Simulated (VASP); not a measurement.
# CsI in VASP: notebook

CsI is run at these levels: PBE; tasks: single point.

Everything below comes from runs of VASP 6.6.1. Logs are shortened: lines on timing, memory, paths and dates and some standing lists are left out, and cuts for length are marked.

## 1. The cell of the first run

The cell holds layers a few Å apart, 2 atoms: a = 4.567 Å, b = 4.567 Å, c = 5.567 Å, α = 90.00°, β = 90.00°, γ = 90.00°.

## 2. Single point, PBE

INCAR reads:

```
ALGO = Normal
EDIFF = 1E-6
ENCUT = 400
GGA = PE
GGA_COMPAT = F
ISIF = 2
ISMEAR = 1
LASPH = T
LCHARG = F
LREAL = F
LWAVE = F
NBANDS = 15
NELM = 120
NELMDL = -8
PREC = Accurate
SIGMA = 0.1
```

KPOINTS reads:

```
k-points
0
Gamma
  3 3 3
```

POSCAR reads:

```
CsI
1.0
    4.5667000000      0.0000000000      0.0000000000
    0.0000000000      4.5667000000      0.0000000000
    0.0000000000      0.0000000000      5.5667000000
Cs I
1 1
Direct
    0.0000000000      0.0000000000      0.0000000000
    0.5000000000      0.5000000000      0.4101801786
```

Potentials or basis: VASP PAW PBE potentials, release 64 (Cs_sv, I).

On the command line:

```bash
$ cat potpaw_PBE.64/Cs_sv/POTCAR potpaw_PBE.64/I/POTCAR > POTCAR
$ mpirun -np 1 vasp_std > vasp.out
```

OUTCAR:

```text
EDIFF = 1E-6
   ENCUT = 400
   GGA = PE
   ISIF = 2
   ISMEAR = 1
   LASPH = T
   LREAL = F
   NELM = 120
   NELMDL = -8
   PREC = Accurate

 ion  position               nearest neighbor table
   1  0.000  0.000  0.000-
   2  0.500  0.500  0.410-

  LATTYP: Found a simple tetragonal cell.
 ALAT       =     4.5667000000
 C/A-ratio  =     1.2189765038

  Lattice vectors:

 A1 = (   4.5667000000,   0.0000000000,   0.0000000000)
 A2 = (   0.0000000000,   4.5667000000,   0.0000000000)
 A3 = (   0.0000000000,   0.0000000000,   5.5667000000)

Analysis of symmetry for initial positions (statically):
=====================================================================
 Subroutine PRICEL returns:
 Original cell was already a primitive cell.

 Routine SETGRP: Setting up the symmetry group for a
 simple tetragonal supercell.

 Subroutine GETGRP returns: Found  8 space group operations
 (whereof  8 operations were pure point group operations)
 out of a pool of 16 trial point group operations.

The static configuration has the point symmetry C_4v.

Analysis of symmetry for dynamics (positions and initial velocities):
=====================================================================
 Subroutine PRICEL returns:
 Original cell was already a primitive cell.

 Routine SETGRP: Setting up the symmetry group for a
 simple tetragonal supercell.

 Subroutine GETGRP returns: Found  8 space group operations
 (whereof  8 operations were pure point group operations)
 out of a pool of 16 trial point group operations.

The dynamic configuration has the point symmetry C_4v.

 Subroutine INISYM returns: Found  8 space group operations
 (whereof  8 operations are pure point group operations),
 and found     1 'primitive' translations

----------------------------------------------------------------------------------------

                                     Primitive cell

  volume of cell :     116.0921

  direct lattice vectors                    reciprocal lattice vectors
     4.566700000  0.000000000  0.000000000     0.218976504  0.000000000  0.000000000
     0.000000000  4.566700000  0.000000000     0.000000000  0.218976504  0.000000000
     0.000000000  0.000000000  5.566700000     0.000000000  0.000000000  0.179639643

  length of vectors
     4.566700000  4.566700000  5.566700000     0.218976504  0.218976504  0.179639643

[... 68 lines left out ...]
   ISYM   =      2    0-nonsym 1-usesym 2-fastsym
   POTIM  = 0.5000    time-step for ionic-motion
   TEBEG  =    0.0;   TEEND  =   0.0 temperature during run
   PSTRESS=    0.0 pullay stress
   NELECT =      16.0000    total number of electrons
   NUPDOWN=      -1.0000    fix difference up-down
   EMIN   =  10.00;   EMAX   =-10.00  energy-range for DOS
   EFERMI =   0.00;   METHOD = LEGACY
   ISMEAR =     1;   SIGMA  =   0.10  broadening in eV -4-tet -1-fermi 0-gaus
   EFERMI_NEDOS =   21; number of points for ismear=-14 and -15
   IALGO  =     38    algorithm
   IMIX   =      4    mixing-type and parameters
     AMIX     =   0.40;   BMIX     =  1.00
     AMIX_MAG =   1.60;   BMIX_MAG =  1.00
  volume/ion in A,a.u.               =      58.05       391.71
  Fermi-wavevector in a.u.,A,eV,Ry     =   0.845630  1.598010  9.729400  0.715091
  Thomas-Fermi vector in A             =   1.960849
   LORBIT       =      0    0 simple, 1 ext, 2 COOP (PROOUT), +10 PAW based schemes
   GGA     = PE    functional components
   LHFCALC =     F    Hartree Fock is set to
   AEXX    =    0.0000 exact exchange contribution
   IVDW    =     0    specifies the selected vdW correction
   LEPSILON=     F    determine dielectric tensor
   LRPA    =     F    only Hartree local field effects (RPA)
 non-spin polarized calculation
 Methfessel and Paxton  Order N= 1 SIGMA  =   0.10
  energy-cutoff  :      400.00
  volume of cell :      116.09
 maximum number of plane-waves:      2121
 NGX is ok and might be reduce to    30
   NGX = 15   NGY = 15   NGZ = 19

 number of electron      16.0000008 magnetization

 Free energy of the ion-electron system (eV)
  ---------------------------------------------------
  ext. energy  EPLUGINS =         0.00000000
  ---------------------------------------------------
  free energy    TOTEN  =        -5.23514202 eV

  energy without entropy =       -5.23909443  energy(sigma->0) =       -5.23645949

 E-fermi :   0.0979     XC(G=0):  -6.9185

 val. band max:        0.0245709901   @ k =   0.3333   0.0000   0.3333
 cond. band min:       2.9355222247   @ k =   0.0000   0.0000   0.0000
 fundamental gap:      2.9109512346
 Fermi energy:         0.0979139275

 k-point     1 :       0.0000    0.0000    0.0000
  band No.  band energies     occupation
      1     -20.9845      2.00000
      2     -10.5741      2.00000
      3      -7.7098      2.00000
      4      -7.6641      2.00000
      5      -7.6641      2.00000
      6      -0.6803      2.00000
      7      -0.0117      2.06485
      8      -0.0117      2.06485
      9       2.9355      0.00000
     10       4.2166      0.00000
     11       4.4391      0.00000
     12       7.0115      0.00000
     13       7.0115      0.00000
     14       7.6894      0.00000
[... 77 lines left out ...]
      2     -10.4308      2.00000
      3      -7.8967      2.00000
      4      -7.8852      2.00000
      5      -7.6986      2.00000
      6      -0.8732      2.00000
      7      -0.8288      2.00000
      8      -0.7396      2.00000
      9       5.0286      0.00000
     10       5.7698      0.00000
     11       5.7743      0.00000
     12       5.9756      0.00000
     13       6.8512      0.00000
     14       6.8864      0.00000
     15       8.3760      0.00000

------------------------ aborting loop because EDIFF is reached ----------------------------------------

  FORCE on cell =-STRESS in cart. coord.  units (eV):
  Direction    XX          YY          ZZ          XY          YZ          ZX
  --------------------------------------------------------------------------------------
  -------------------------------------------------------------------------------------
  Total        0.3602561      0.3602561     -1.7027097      0.0000000      0.0000000      0.0000000
  in kB        4.9718624      4.9718624    -23.4989474      0.0000000      0.0000000      0.0000000
  external PRESSURE =      -4.5184075 kB  Pullay stress =       0.0000000 kB

 VOLUME and BASIS-vectors are now :
 -----------------------------------------------------------------------------
  energy-cutoff  :      400.00
  volume of cell :      116.09
      direct lattice vectors                 reciprocal lattice vectors
     4.566700000  0.000000000  0.000000000     0.218976504  0.000000000  0.000000000
     0.000000000  4.566700000  0.000000000     0.000000000  0.218976504  0.000000000
     0.000000000  0.000000000  5.566700000     0.000000000  0.000000000  0.179639643

 POSITION                                       TOTAL-FORCE (eV/Angst)
 -----------------------------------------------------------------------------------
      0.00000      0.00000      0.00000         0.000000      0.000000     -0.006748
      2.28335      2.28335      2.28335         0.000000     -0.000000      0.006748
 -----------------------------------------------------------------------------------
    total drift:                                0.000000      0.000000      0.000383

  FREE ENERGIE OF THE ION-ELECTRON SYSTEM (eV)
  ---------------------------------------------------
  free  energy   TOTEN  =        -5.2351420212 eV

  energy  without entropy=       -5.2390944292  energy(sigma->0) =       -5.23645949
```

Run time: 23 s. Hardware: 1 thread of Intel Xeon 8259CL, shared host; peak memory 0.17 GiB.

Results:

```
Free energy            : -5.2351 eV
Largest force          : 0.007 eV/Å
Band gap on the k mesh : 2.91 eV (least direct gap 2.95 eV)
```

Forces on the atoms (eV/Å):
```
Cs   0.000  0.000 -0.007
I    0.000  0.000  0.007
```

Levels at points of the mesh, in eV from the valence-band top:
| k point | band 4 | band 5 | band 6 | band 7 | band 8 | band 9 | band 10 | band 11 | band 12 | band 13 |
| --- | --- | --- | --- | --- | --- | --- | --- | --- | --- | --- |
| (0.00, 0.00, 0.00) | -7.69 | -7.69 | -0.70 | -0.04 | -0.04 | 2.91 | 4.19 | 4.41 | 6.99 | 6.99 |

Caveat: the k points lie up to 0.46 Å⁻¹ apart; spin-orbit coupling is left out, which moves the levels of the heavy elements.

## 3. Single point, PBE

This run uses another cell than the first one, of 78.90 Å³/atom.

INCAR reads:

```
SYSTEM = CsI
ALGO = Normal
EDIFF = 1E-6
ENCUT = 400
GGA = PE
GGA_COMPAT = .False.
ISIF = 2
ISMEAR = 1
LASPH = .True.
LCHARG = .True.
LELF = .True.
LREAL = .False.
LVHAR = .True.
LWAVE = .False.
NBANDS = 15
NELM = 120
NELMDL = -8
PREC = Accurate
SIGMA = 0.1
```

KPOINTS reads:

```
k-points
0
Gamma
  3 3 3
  0 0 0
```

POSCAR reads:

```
CsI
1.0
    4.5667000000      0.0000000000      0.0000000000
    0.0000000000      4.5667000000      0.0000000000
    0.0000000000      0.0000000000      7.5667000000
Cs I
1 1
Direct
    0.0000000000      0.0000000000      0.0000000000
    0.5000000000      0.5000000000      0.3017629878
```

Potentials or basis: VASP PAW PBE potentials, release 64 (Cs_sv, I).

On the command line:

```bash
$ cat potpaw_PBE.64/Cs_sv/POTCAR potpaw_PBE.64/I/POTCAR > POTCAR
$ mpirun -np 1 vasp_std > vasp.out
```

OUTCAR:

```text
SYSTEM = CsI
   EDIFF = 1E-6
   ENCUT = 400
   GGA = PE
   ISIF = 2
   ISMEAR = 1
   LASPH = .True.
   LREAL = .False.
   NELM = 120
   NELMDL = -8
   PREC = Accurate

 ion  position               nearest neighbor table
   1  0.000  0.000  0.000-
   2  0.500  0.500  0.302-

  LATTYP: Found a simple tetragonal cell.
 ALAT       =     4.5667000000
 C/A-ratio  =     1.6569295115

  Lattice vectors:

 A1 = (   4.5667000000,   0.0000000000,   0.0000000000)
 A2 = (   0.0000000000,   4.5667000000,   0.0000000000)
 A3 = (   0.0000000000,   0.0000000000,   7.5667000000)

Analysis of symmetry for initial positions (statically):
=====================================================================
 Subroutine PRICEL returns:
 Original cell was already a primitive cell.

 Routine SETGRP: Setting up the symmetry group for a
 simple tetragonal supercell.

 Subroutine GETGRP returns: Found  8 space group operations
 (whereof  8 operations were pure point group operations)
 out of a pool of 16 trial point group operations.

The static configuration has the point symmetry C_4v.
[... 153 lines left out ...]
      2     -11.4160      2.00000
      3      -9.3611      2.00000
      4      -9.3322      2.00000
      5      -9.3322      2.00000
      6      -1.8530      2.00000
      7      -0.8363      2.06915
      8      -0.8363      2.06915
      9       1.1625     -0.00000
     10       2.7849      0.00000
     11       3.5338      0.00000
     12       5.3341      0.00000
     13       5.5534      0.00000
     14       5.5534      0.00000
[... 77 lines left out ...]
      2     -11.2667      2.00000
      3      -9.5708      2.00000
      4      -9.5445      2.00000
      5      -9.3612      2.00000
      6      -1.6449      2.00000
      7      -1.5852      2.00000
      8      -1.5510      2.00000
      9       2.7768      0.00000
     10       3.7721      0.00000
     11       4.0372      0.00000
     12       4.5814      0.00000
     13       5.0562      0.00000
     14       5.0723      0.00000
     15       5.7784      0.00000

------------------------ aborting loop because EDIFF is reached ----------------------------------------

  FORCE on cell =-STRESS in cart. coord.  units (eV):
  Direction    XX          YY          ZZ          XY          YZ          ZX
  --------------------------------------------------------------------------------------
  -------------------------------------------------------------------------------------
  Total        0.5809175      0.5809175     -2.5481043      0.0000000      0.0000000     -0.0000000
  in kB        5.8981189      5.8981189    -25.8711834      0.0000000      0.0000000     -0.0000000
  external PRESSURE =      -4.6916485 kB  Pullay stress =       0.0000000 kB

 VOLUME and BASIS-vectors are now :
 -----------------------------------------------------------------------------
  energy-cutoff  :      400.00
  volume of cell :      157.80
      direct lattice vectors                 reciprocal lattice vectors
     4.566700000  0.000000000  0.000000000     0.218976504  0.000000000  0.000000000
     0.000000000  4.566700000  0.000000000     0.000000000  0.218976504  0.000000000
     0.000000000  0.000000000  7.566700000     0.000000000  0.000000000  0.132158008

 POSITION                                       TOTAL-FORCE (eV/Angst)
 -----------------------------------------------------------------------------------
      0.00000      0.00000      0.00000         0.000000     -0.000000      0.574116
      2.28335      2.28335      2.28335        -0.000000      0.000000     -0.574116
 -----------------------------------------------------------------------------------
    total drift:                               -0.000000      0.000000      0.000464

  FREE ENERGIE OF THE ION-ELECTRON SYSTEM (eV)
  ---------------------------------------------------
  free  energy   TOTEN  =        -4.7348124271 eV

  energy  without entropy=       -4.7388837553  energy(sigma->0) =       -4.73616954
```

stdout:

```text
POSCAR found type information on POSCAR CsI
 POSCAR found :  2 types and       2 ions
 scaLAPACK will be used
 LDA part: xc-table for (Slater+PW92), standard interpolation
 POSCAR, INCAR and KPOINTS ok, starting setup
 FFT: planning ... GRIDC
 FFT: planning ... GRID_SOFT
 FFT: planning ... GRID
 WAVECAR not read
 entering main loop
```

It took 41 s on 1 thread of Intel Xeon 8259CL, shared host; peak memory 0.19 GiB.

What came out:

```yaml
Free_energy: -4.7348 eV
Largest_force: 0.574 eV/Å
Band_gap_on_the_k_mesh: 1.95 eV (least direct gap 2.00 eV)
```

Forces in eV/Å, atoms in the order of the input:
```
Cs   0.000  0.000  0.574
I    0.000  0.000 -0.574
```

Levels at points of the mesh, in eV from the valence-band top:
```
           k point  band 4  band 5  band 6  band 7  band 8  band 9  band 10  band 11  band 12  band 13
(0.00, 0.00, 0.00)   -8.55   -8.55   -1.07   -0.05   -0.05    1.95     3.57     4.32     6.12     6.34
```

Caveat: the k points lie up to 0.46 Å⁻¹ apart; spin-orbit coupling is left out, which moves the levels of the heavy elements.
